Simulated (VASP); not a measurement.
Set up this calculation in VASP 6.6.1, as the native input.

| Item | Value |
| --- | --- |
| Task | single point |
| Functional | PBE |
| Potentials or basis | VASP PAW PBE potentials, release 64 (Al, Ga_d, As) |
| Cutoff | 500 eV |
| k mesh | 8 × 8 × 6 |
| Occupations | gaussian, width 0.01 eV |
| Spin | no spin polarisation |
| Dipole correction | no |
| Further INCAR settings | ALGO = Normal; EDIFF = 1e-06; NBANDS = 21 |

The structure of AlGaAs2 lies in POSCAR:

```
AlGaAs2
1.0
    4.0591659071      0.0000000000      0.0000000000
    0.0000000000      4.0591659071      0.0000000000
    0.0000000000      0.0000000000      5.7309194153
Al Ga As
1 1 2
Direct
    0.5000000000      0.5000000000      0.5000000000
    0.0000000000      0.0000000000      0.0000000000
    0.5000000000      0.0000000000      0.2515819295
    0.0000000000      0.5000000000      0.7484180705
```

These files were run (other wordings do the same):

INCAR

```
PREC     = Accurate       # precision mode
ENCUT    = 500            # plane-wave cutoff, eV
EDIFF    = 1E-6           # SCF threshold, eV
ISMEAR   = 0              # smearing method
SIGMA    = 0.01           # smearing width, eV
LREAL    = F              # projectors in reciprocal space
LASPH    = T              # aspherical terms in the spheres
NELM     = 120            # most SCF steps
ALGO     = Normal         # electronic algorithm
ISIF     = 2              # what is computed and relaxed
LWAVE    = F              # write WAVECAR
LCHARG   = F              # write CHGCAR
GGA      = PE             # functional
NBANDS   = 21             # bands
GGA_COMPAT= F
```

KPOINTS

```
regular mesh
0
Gamma
  8 8 6
```

Potentials or basis: VASP PAW PBE potentials, release 64 (Al, Ga_d, As).

The run is started by

```sh
$ cat potpaw_PBE.64/Al/POTCAR potpaw_PBE.64/Ga_d/POTCAR potpaw_PBE.64/As/POTCAR > POTCAR
$ mpirun -np 1 vasp_std > vasp.out
```

Results of the run:

```
Pressure               : 0.2 GPa
Largest force          : 0.003 eV/Å
Band gap on the k mesh : 0.86 eV
```

Run time: 2.5 min on 1 thread of Intel Xeon 8259CL, with other jobs on the host, peak memory 0.26 GiB.
